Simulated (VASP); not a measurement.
# Ru (Im-3m) in VASP: notebook, part 2 of 2

VASP 6.6.1. The steps go on from the part before.

### Step 3. Relaxation of cell and atoms, PBE

This run uses another cell than the first one, of 13.94 Å³/atom.

Input file INCAR:

```
PREC = Accurate
ENCUT = 600
EDIFF = 1E-6
ISMEAR = 0
SIGMA = 0.1
LREAL = False
LASPH = True
NELM = 100
ALGO = Fast
ISIF = 3
LWAVE = False
LCHARG = False
GGA = PE
IBRION = 2
NSW = 80
EDIFFG = -0.01
```

Input file KPOINTS:

```
Automatic mesh
0
Gamma
  20 20 20
```

Input file POSCAR:

```
Ru
1.0
   -1.5160848609      1.5160848609      1.5160848609
    1.5160848609     -1.5160848609      1.5160848609
    1.5160848609      1.5160848609     -1.5160848609
Ru
1
Direct
    0.0000000000      0.0000000000      0.0000000000
```

Potentials or basis: VASP PAW PBE potentials, release 64 (Ru_pv).

On the command line:

```sh
$ cat potpaw_PBE.64/Ru_pv/POTCAR > POTCAR
$ mpirun -np 1 vasp_std > vasp.out
```

OUTCAR:

```text
PREC = Accurate
   ENCUT = 600
   EDIFF = 1E-6
   ISMEAR = 0
   LREAL = False
   LASPH = True
   NELM = 100
   ISIF = 3
   GGA = PE
   IBRION = 2
   NSW = 80
   EDIFFG = -0.01

 ion  position               nearest neighbor table
   1  0.000  0.000  0.000-

  LATTYP: Found a body centered cubic cell.
 ALAT       =     3.0321697218

  Lattice vectors:

 A1 = (  -1.5160848609,   1.5160848609,   1.5160848609)
 A2 = (   1.5160848609,  -1.5160848609,   1.5160848609)
 A3 = (   1.5160848609,   1.5160848609,  -1.5160848609)

Analysis of symmetry for initial positions (statically):
=====================================================================
 Subroutine PRICEL returns:
 Original cell was already a primitive cell.

 Routine SETGRP: Setting up the symmetry group for a
 body centered cubic supercell.

 Subroutine GETGRP returns: Found 48 space group operations
 (whereof 48 operations were pure point group operations)
 out of a pool of 48 trial point group operations.

The static configuration has the point symmetry O_h .

Analysis of symmetry for dynamics (positions and initial velocities):
=====================================================================
 Subroutine PRICEL returns:
 Original cell was already a primitive cell.

 Routine SETGRP: Setting up the symmetry group for a
 body centered cubic supercell.

 Subroutine GETGRP returns: Found 48 space group operations
 (whereof 48 operations were pure point group operations)
 out of a pool of 48 trial point group operations.

The dynamic configuration has the point symmetry O_h .

 Subroutine INISYM returns: Found 48 space group operations
 (whereof 48 operations are pure point group operations),
 and found     1 'primitive' translations

----------------------------------------------------------------------------------------

                                     Primitive cell

  volume of cell :      13.9390

  direct lattice vectors                    reciprocal lattice vectors
    -1.516084861  1.516084861  1.516084861     0.000000000  0.329796842  0.329796842
     1.516084861 -1.516084861  1.516084861     0.329796842  0.000000000  0.329796842
     1.516084861  1.516084861 -1.516084861     0.329796842  0.329796842  0.000000000

  length of vectors
     2.625936008  2.625936008  2.625936008     0.466403167  0.466403167  0.466403167

  position of ions in fractional coordinates (direct lattice)
     0.000000000  0.000000000  0.000000000

  ion indices of the primitive-cell ions
   primitive index   ion index
                 1           1

----------------------------------------------------------------------------------------

 KPOINTS: Automatic mesh

Automatic generation of k-mesh.
 Grid dimensions read from file:
 generate k-points for:   20   20   20

 Generating k-lattice:

  Cartesian coordinates                     Fractional coordinates (reciprocal lattice)
     0.000000000  0.016489842  0.016489842     0.050000000  0.000000000  0.000000000
     0.016489842  0.000000000  0.016489842     0.000000000  0.050000000  0.000000000
     0.016489842  0.016489842  0.000000000     0.000000000  0.000000000  0.050000000

  Length of vectors
     0.023320158  0.023320158  0.023320158

  Shift w.r.t. Gamma in fractional coordinates (k-lattice)
     0.000000000  0.000000000  0.000000000
[... 45 lines left out ...]
   ISPIN  =      1    spin polarized calculation?
   LNONCOLLINEAR =      F non collinear calculations
   LSORBIT =      F    spin-orbit coupling
   LASPH  =      T    aspherical Exc in radial PAW
   ENCUT  =  600.0 eV  44.10 Ry    6.64 a.u.   5.24  5.24  5.24*2*pi/ulx,y,z
   NELM   =    100;   NELMIN=  2; NELMDL= -5     # of ELM steps
   EDIFF  = 0.1E-05   stopping-criterion for ELM
   LREAL  =      F    real-space projection
   EDIFFG = -.1E-01   stopping-criterion for IOM
   NSW    =     80    number of steps for IOM
   IBRION =      2    ionic relax: 0-MD 1-quasi-New 2-CG
   NFREE  =      1    steps in history (QN), initial steepest desc. (CG)
   ISIF   =      3    stress and relaxation
   ISYM   =      2    0-nonsym 1-usesym 2-fastsym
   POTIM  = 0.5000    time-step for ionic-motion
   TEBEG  =    0.0;   TEEND  =   0.0 temperature during run
   PSTRESS=    0.0 pullay stress
   NELECT =      14.0000    total number of electrons
   NUPDOWN=      -1.0000    fix difference up-down
   EMIN   =  10.00;   EMAX   =-10.00  energy-range for DOS
   EFERMI =   0.00;   METHOD = LEGACY
   ISMEAR =     0;   SIGMA  =   0.10  broadening in eV -4-tet -1-fermi 0-gaus
   EFERMI_NEDOS =   21; number of points for ismear=-14 and -15
   IALGO  =     68    algorithm
   IMIX   =      4    mixing-type and parameters
     AMIX     =   0.40;   BMIX     =  1.00
     AMIX_MAG =   1.60;   BMIX_MAG =  1.00
  volume/ion in A,a.u.               =      13.94        94.06
  Fermi-wavevector in a.u.,A,eV,Ry     =   1.639485  3.098177 36.571231  2.687910
  Thomas-Fermi vector in A             =   2.730282
   LORBIT       =      0    0 simple, 1 ext, 2 COOP (PROOUT), +10 PAW based schemes
   GGA     = PE    functional components
   LHFCALC =     F    Hartree Fock is set to
   AEXX    =    0.0000 exact exchange contribution
   IVDW    =     0    specifies the selected vdW correction
   LEPSILON=     F    determine dielectric tensor
   LRPA    =     F    only Hartree local field effects (RPA)
 conjugate gradient relaxation of ions
 non-spin polarized calculation
 RMM-DIIS sequential band-by-band and
 Gauss-broadening in eV      SIGMA  =   0.10
  energy-cutoff  :      600.00
  volume of cell :       13.94
 maximum number of plane-waves:       478
 NGX is ok and might be reduce to    24
   NGX = 11   NGY = 11   NGZ = 11

--------------------------------------- Ionic step        1  -------------------------------------------

 number of electron      13.9999998 magnetization

 Free energy of the ion-electron system (eV)
  ---------------------------------------------------
  ext. energy  EPLUGINS =         0.00000000
  ---------------------------------------------------
  free energy    TOTEN  =        -8.60456885 eV

  energy without entropy =       -8.59401896  energy(sigma->0) =       -8.59929390

------------------------ aborting loop because EDIFF is reached ----------------------------------------

  FORCE on cell =-STRESS in cart. coord.  units (eV):
  Direction    XX          YY          ZZ          XY          YZ          ZX
  --------------------------------------------------------------------------------------
  -------------------------------------------------------------------------------------
  Total        0.5292570      0.5292570      0.5292570      0.0000000     -0.0000000     -0.0000000
  in kB       60.8340454     60.8340454     60.8340454      0.0000000     -0.0000000     -0.0000000
  external PRESSURE =      60.8340454 kB  Pullay stress =       0.0000000 kB
[... 57 lines left out ...]
--------------------------------------- Ionic step        3  -------------------------------------------

 number of electron      14.0000001 magnetization

 Free energy of the ion-electron system (eV)
  ---------------------------------------------------
  ext. energy  EPLUGINS =         0.00000000
  ---------------------------------------------------
  free energy    TOTEN  =        -8.60983198 eV

  energy without entropy =       -8.59896811  energy(sigma->0) =       -8.60440005

 E-fermi :  12.1477     XC(G=0): -13.8169

 val. band max:       12.1418185986   @ k =   0.4000   0.1500   0.0500
 cond. band min:      12.1585481210   @ k =   0.1500   0.0500   0.0000
 fundamental gap:      0.0167295224
 Fermi energy:        12.1476653539

 k-point     1 :       0.0000    0.0000    0.0000
  band No.  band energies     occupation
      1     -30.4033      2.00000
      2     -30.4033      2.00000
      3     -30.4033      2.00000
      4       4.2909      2.00000
      5       9.4255      2.00000
      6       9.4255      2.00000
      7       9.4255      2.00000
      8      12.0641      1.76252
      9      12.0641      1.76252
     10      22.7196      0.00000
     11      29.2863      0.00000
[... 309 lines left out ...]
 k-point    24 :       0.2500    0.1000    0.0000
  band No.  band energies     occupation
      1     -31.0286      2.00000
      2     -30.6131      2.00000
      3     -30.4375      2.00000
      4       6.7181      2.00000
      5       8.3018      2.00000
      6       9.5125      2.00000
      7      11.5575      2.00000
      8      12.4229      0.00010
      9      12.9807      0.00000
     10      22.7192      0.00000
     11      26.8872      0.00000

 [... further k-points ...]

------------------------ aborting loop because EDIFF is reached ----------------------------------------

  FORCE on cell =-STRESS in cart. coord.  units (eV):
  Direction    XX          YY          ZZ          XY          YZ          ZX
  --------------------------------------------------------------------------------------
  -------------------------------------------------------------------------------------
  Total       -0.0099211     -0.0099211     -0.0099211     -0.0000000     -0.0000000      0.0000000
  in kB       -1.1167829     -1.1167829     -1.1167829     -0.0000000     -0.0000000      0.0000000
  external PRESSURE =      -1.1167829 kB  Pullay stress =       0.0000000 kB
[... 16 lines left out ...]
  FREE ENERGIE OF THE ION-ELECTRON SYSTEM (eV)
  ---------------------------------------------------
  free  energy   TOTEN  =        -8.6098319830 eV

  energy  without entropy=       -8.5989681149  energy(sigma->0) =       -8.60440005

 reached required accuracy - stopping structural energy minimisation
```

It took 35 s on 1 thread of Intel Xeon 6975P-C (Granite Rapids), shared host; peak memory 0.18 GiB.

What came out:

```
Free energy                           : -8.6098 eV
Relaxed volume                        : 14.23 Å³/atom
Relaxed cell                          : a = 2.644 Å, b = 2.644 Å, c = 2.644 Å, α = 109.47°, β = 109.47°, γ = 109.47°
Space group after relaxing (to 0.1 Å) : Im-3m (No. 229)
Energy gained by relaxing             : 5.3 meV/atom
Ionic steps                           : 3
Pressure after relaxing               : -0.1 GPa
Band gap on the k mesh                : zero (bands 7 and 8 overlap by 3.45 eV)
```

Step by step:
```
step  energy change (eV)  largest force (eV/Å)  pressure (GPa)  volume (Å³)
   1              0.0000                0.0000            6.08        13.94
   2              0.0310                0.0000          -13.65        15.03
   3             -0.0053                0.0000           -0.11        14.23
```

Final structure:
```cif
data_structure
_symmetry_space_group_name_H-M 'P 1'
_symmetry_Int_Tables_number 1
_cell_length_a 2.6443
_cell_length_b 2.6443
_cell_length_c 2.6443
_cell_angle_alpha 109.471
_cell_angle_beta 109.471
_cell_angle_gamma 109.471
_cell_volume 14.23
loop_
_atom_site_label
_atom_site_type_symbol
_atom_site_fract_x
_atom_site_fract_y
_atom_site_fract_z
_atom_site_occupancy
Ru1 Ru 0.00000 0.00000 0.00000 1
```

### Step 4. Single point, PBE

Input file INCAR:

```
ALGO = Fast
EDIFF = 1E-6
ENCUT = 520
GGA = PE
ISIF = 2
ISMEAR = 0
LASPH = T
LCHARG = F
LREAL = F
LWAVE = F
NBANDS = 28
NELM = 100
PREC = Accurate
SIGMA = 0.1
```

Input file KPOINTS:

```
k-points
0
Gamma
  16 16 16
```

Input file POSCAR:

```
Ru
1.0
    3.0534289988      0.0000000000      0.0000000000
    0.0000000000      3.0534289988      0.0000000000
   -1.5267144994     -1.5267144994      4.5801434982
Ru
3
Direct
    0.0000000000      0.0000000000      0.0000000000
    0.3333333333      0.3333333333      0.6666666667
    0.6666666667      0.6666666667      0.3333333333
```

Potentials or basis: VASP PAW PBE potentials, release 64 (Ru_pv).

On the command line:

```sh
$ cat potpaw_PBE.64/Ru_pv/POTCAR > POTCAR
$ mpirun -np 1 vasp_std > vasp.out
```

OUTCAR:

```text
EDIFF = 1E-6
   ENCUT = 520
   GGA = PE
   ISIF = 2
   ISMEAR = 0
   LASPH = T
   LREAL = F
   NELM = 100
   PREC = Accurate

 ion  position               nearest neighbor table
   1  0.000  0.000  0.000-   2 2.64   3 2.64   3 2.64   3 2.64   2 2.64   2 2.64   3 2.64   2 2.64
                             3 3.05   2 3.05
   2  0.333  0.333  0.667-   1 2.64   3 2.64   1 2.64   1 2.64   1 2.64   3 2.64   3 2.64   3 2.64
                             3 3.05   1 3.05
   3  0.667  0.667  0.333-   1 2.64   2 2.64   1 2.64   1 2.64   1 2.64   2 2.64   2 2.64   2 2.64
[... 961 lines left out ...]
  Direction    XX          YY          ZZ          XY          YZ          ZX
  --------------------------------------------------------------------------------------
  -------------------------------------------------------------------------------------
  Total       -0.0503740     -0.0503740     -0.0609171      0.0000000      0.0000000     -0.0000000
  in kB       -1.8900026     -1.8900026     -2.2855720      0.0000000      0.0000000     -0.0000000
  external PRESSURE =      -2.0218591 kB  Pullay stress =       0.0000000 kB

 VOLUME and BASIS-vectors are now :
 -----------------------------------------------------------------------------
  energy-cutoff  :      520.00
  volume of cell :       42.70
      direct lattice vectors                 reciprocal lattice vectors
     3.053428999  0.000000000  0.000000000     0.327500656  0.000000000  0.109166885
     0.000000000  3.053428999  0.000000000     0.000000000  0.327500656  0.109166885
    -1.526714499 -1.526714499  4.580143498     0.000000000  0.000000000  0.218333771

 POSITION                                       TOTAL-FORCE (eV/Angst)
 -----------------------------------------------------------------------------------
      0.00000      0.00000      0.00000         0.000000     -0.000000      0.000000
     -0.00000     -0.00000      3.05343         0.000000      0.000000     -0.000000
      1.52671      1.52671      1.52671        -0.000000     -0.000000      0.000000
 -----------------------------------------------------------------------------------
    total drift:                                0.000000      0.000000      0.000000

  FREE ENERGIE OF THE ION-ELECTRON SYSTEM (eV)
  ---------------------------------------------------
  free  energy   TOTEN  =       -25.8389572387 eV

  energy  without entropy=      -25.8080893380  energy(sigma->0) =      -25.82352329
```

Run time: 1.9 min. Hardware: 1 thread of Intel Xeon 6975P-C (Granite Rapids), shared host; peak memory 0.39 GiB.

What came out:

```
Free energy            : -25.8390 eV
Pressure               : -0.2 GPa
Band gap on the k mesh : zero (bands 21 and 22 overlap by 1.58 eV)
```

### Step 5. Overview

| task | cell | k mesh | cutoff (eV) | gap on the mesh (eV) | pressure (GPa) |
| --- | --- | --- | --- | --- | --- |
| single point | a = 2.644 Å, angles 109.5°, 1 atom, atomic positions A | 20 × 20 × 20 | 520 | none | -0.1 |
| relaxation of cell and atoms | relaxed from a = 2.626 Å, angles 109.5°, 1 atom, atomic positions A | 20 × 20 × 20 | 600 | none | -0.1 |
| single point | a = 3.053, b = 3.053, c = 5.064 Å, angles 107.5, 107.5, 90.0°, 3 atoms, atomic positions B | 16 × 16 × 16 | 520 | none | -0.2 |

Alike in all rows: level PBE; potentials or basis VASP PAW PBE potentials, release 64 (Ru_pv); no spin polarisation; smearing gaussian 0.1 eV.

Absolute energies hang on the potentials; compare differences alone.
